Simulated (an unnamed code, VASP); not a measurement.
Two plane-wave programs on Ta3N

```xyz
4
Lattice="3.0218 0.0000 0.0000 -1.5109 2.6169 0.0000 0.0000 0.0000 7.5576" Properties=species:S:1:pos:R:3 pbc="T T T"
Ta    0.0000    0.0000    3.7788
Ta    0.0000    1.7446    1.4920
Ta    1.5109    0.8723    6.2456
N     0.0000    0.0000    0.0000
```

Alike in both runs: task single point; functional PBE; k mesh 18 × 18 × 6; occupations gaussian, width 0.15 eV; no spin polarisation.

|  | VASP | unnamed code |
| --- | --- | --- |
| version | VASP 6.6.1 | unnamed code |
| potentials or method | VASP PAW PBE potentials, release 64 (Ta_pv, N) | scalar-relativistic, plane waves, PAW |
| plane-wave cutoff (eV) | 520 | 420 |
| valence electrons in the cell | 38 | 44 |

The unnamed code gave:

- gap on the k mesh at the Fermi level (eV): none
- pressure (GPa): -0.9
- traceless stress, the component that is largest in VASP (GPa): 1.42
- rms of the force components (eV/Å): 0.962

Q: What did VASP give for the same quantities?

A: gap on the k mesh at the Fermi level (eV): none; pressure (GPa): -0.6; traceless stress, the component that is largest in VASP (GPa): 1.44; rms of the force components (eV/Å): 0.951.

Atom by atom the forces differ by 0.017 eV/Å (rms over components). A gap of «none» marks a metal or a gap that the smearing closes. VASP's potentials hold 38 valence electrons a cell and the unnamed code's 44, so a difference there can come from the potentials and not from the codes.

Spin-orbit coupling is off throughout.

How long it took:

|  | VASP | unnamed code |
| --- | --- | --- |
| wall time | not given | 6.5 s |
| run on | 1 core | 1 thread |
| processor | Intel Xeon 6975P-C (Granite Rapids) | AMD EPYC 9R45 (Zen 5) |
| launch command | `mpirun -np 1 vasp_std > vasp.out` | `dft run input.yaml --threads 1 --pin off --max-ram 2560MiB --backend cpu --events-out ev --progress --plain --runs-dir out` |

Each time is that of a single run on a shared host, so it is rough. A time includes anything else that the run computed. The unnamed code was a development build. These times show the scale of the cost.
